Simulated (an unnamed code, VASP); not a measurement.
## One calculation of Ge, two programs

```
Ge
1.0
     4.21808    0.00000    0.00000
    -2.10904    3.65296    0.00000
     0.00000    0.00000    5.92473
Ge
4
Direct
  0.66667 0.33333 0.06298
  0.33333 0.66667 0.56298
  0.66667 0.33333 0.43702
  0.33333 0.66667 0.93702
```

Alike in both runs: task single point; functional r2SCAN; k mesh 12 × 12 × 6; occupations gaussian, width 0.03 eV; no spin polarisation.

```csv
,VASP,unnamed code
version,VASP 6.6.1,unnamed code
potentials or method,"VASP PAW PBE potentials, release 64 (Ge_d)","scalar-relativistic, plane waves, PAW"
plane-wave cutoff (eV),520,500
valence electrons in the cell,56,56
```

```tsv
	VASP	unnamed code	unnamed code less VASP
gap on the k mesh at the Fermi level (eV)	none	none	-
pressure (GPa)	4.2	4.2	-0.01
traceless stress, the component that is largest in VASP (GPa)	25.04	24.96	-0.081
rms of the force components (eV/Å)	1.473	1.461	-0.0122
```

VASP's potentials were made for PBE, not for r2SCAN. Atom by atom the forces differ by 0.012 eV/Å (rms over components). A gap of «none» marks a metal or a gap that the smearing closes.

Run times:

|  | VASP | unnamed code |
| --- | --- | --- |
| wall time | not given | 30 s |
| run on | 1 core | 1 thread |
| processor | AMD EPYC 9R45 (Zen 5) | Arm Neoverse V1 |
| launch command | `mpirun -np 1 vasp_std > vasp.out` | `dft run input.yaml --threads 1 --pin off --max-ram 2560MiB --backend cpu --events-out ev --progress --plain --runs-dir out` |

Each run was timed once on a host shared with other jobs, which can slow it. A time includes anything else that the run computed. The unnamed code was a development build.
